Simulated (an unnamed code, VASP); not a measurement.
**CrTe3P in VASP and in the unnamed code**

File POSCAR:

```
CrTe3P
1.0
    4.9459895272      0.0000000000      0.0000000000
    0.0000000000      4.9459895272      0.0000000000
    0.0000000000      0.0000000000      4.9459895272
Cr Te P
1 3 1
Direct
    0.0000000000      0.0000000000      0.0000000000
    0.0000000000      0.5000000000      0.5000000000
    0.5000000000      0.0000000000      0.5000000000
    0.5000000000      0.5000000000      0.0000000000
    0.5000000000      0.5000000000      0.5000000000
```

INCAR.step1

```
  PREC = Accurate
  ENCUT = 550
  ISMEAR = 0
  SIGMA = 0.1
  LREAL = False
  LASPH = True
  NELM = 200
  ISPIN = 2
  MAGMOM = 4.91 -0.18 -0.18 -0.18 0
  LMAXMIX = 4
  GGA = PE
  ALGO = Normal
  EDIFF = 1E-5
  LWAVE = True
  LCHARG = False
  GGA_COMPAT = False
  IBRION = 2
  ISIF = 3
  EDIFFG = -0.005
  NELMIN = 4
  NSW = 100
```

The input INCAR.step2:

```
  PREC = Accurate
  ENCUT = 550
  EDIFF = 1E-7
  ISMEAR = 0
  SIGMA = 0.1
  LREAL = False
  LASPH = True
  NELM = 200
  ALGO = Normal
  ISIF = 3
  LWAVE = False
  LCHARG = False
  ISPIN = 2
  MAGMOM = 4.91 -0.18 -0.18 -0.18 0
  LORBIT = 11
  LMAXMIX = 4
  METAGGA = R2SCAN
  LMIXTAU = True
  IBRION = 2
  NSW = 90
  EDIFFG = -0.04
  ISTART = 1
  GGA_COMPAT = False
  NELMIN = 4
```

The input KPOINTS:

```
regular mesh
0
Gamma
  4 4 4
```

Input for the unnamed code:

```yaml
crystal:
  lattice:
    - [4.9459895272, 0.0, 0.0]
    - [0.0, 4.9459895272, 0.0]
    - [0.0, 0.0, 4.9459895272]
  atoms:
    - { symbol: Cr, position: [0.0, 0.0, 0.0], spin: 4.91 }
    - { symbol: Te, position: [0.0, 0.5, 0.5], spin: -0.18 }
    - { symbol: Te, position: [0.5, 0.0, 0.5], spin: -0.18 }
    - { symbol: Te, position: [0.5, 0.5, 0.0], spin: -0.18 }
    - { symbol: P, position: [0.5, 0.5, 0.5] }
basis:
  ecutwfc: 500
kpoints:
  mp_grid: { grid: [4, 4, 4] }
hamiltonian:
  xc: r2scan
scf:
  occupations: { method: gaussian, width: 0.1 }
  lower_state_search: "off"
output:
  forces: true
  stress: true
  eigenvalues: true
  populations: true
magnetization:
  spin_polarized: true
relax:
  adjacent_minimum: "off"
  f_tol: 0.04
  max_steps: 70
  cell: { stress_tol: 0.4 }
```

Alike in both runs: task relaxation of cell and atoms; functional r2SCAN; k mesh 4 × 4 × 4; occupations gaussian, width 0.1 eV; collinear spin.

|  | VASP | unnamed code |
| --- | --- | --- |
| version | VASP 6.6.1 | unnamed code |
| potentials or method | VASP PAW PBE potentials, release 64 (Cr_pv, Te, P) | scalar-relativistic, plane waves, PAW |
| plane-wave cutoff (eV) | 550 | 500 |
| valence electrons in the cell | 35 | 67 |

|  | VASP | unnamed code | unnamed code less VASP |
| --- | --- | --- | --- |
| gap on the k mesh at the Fermi level, each at its own relaxed structure (eV) | none | none | - |
| net moment per atom (μB) | 0.73 | 0.73 | +0.001 |
| size of the moment on the site where the two differ most (μB) | 4.25 | 4.61 | +0.361 |
| relaxed volume (Å³/atom) | 29.23 | 29.31 | +0.073 |
| relaxed length of the cell vector where the two differ most in proportion (Å) | 5.268 | 5.272 | +0.0044 |

VASP's potentials were made for PBE, not for r2SCAN. Site moments also hang on the region over which each program counts them. A gap of «none» marks a metal or a gap that the smearing closes. VASP's potentials hold 35 valence electrons a cell and the unnamed code's 67, so a difference there can come from the potentials and not from the codes.

Neither program's run includes spin-orbit coupling. Noted on VASP's run: the volume moved by over 15 %.

Cost of the runs:

|  | VASP | unnamed code |
| --- | --- | --- |
| wall time | not given | 146 s |
| run on | 1 core | 1 thread |
| processor | virtual AMD Turin | Arm Neoverse V1 |
| launch command | `mpirun -np 1 vasp_std > vasp.out` | `dft run input.yaml --threads 1 --pin off --max-ram 2560MiB --backend cpu --events-out ev --progress --plain --runs-dir out` |

Each time is that of a single run on a host shared with other jobs, which can slow it. The unnamed code's time covers its whole relaxation, of 5 steps. The unnamed code was a development build.
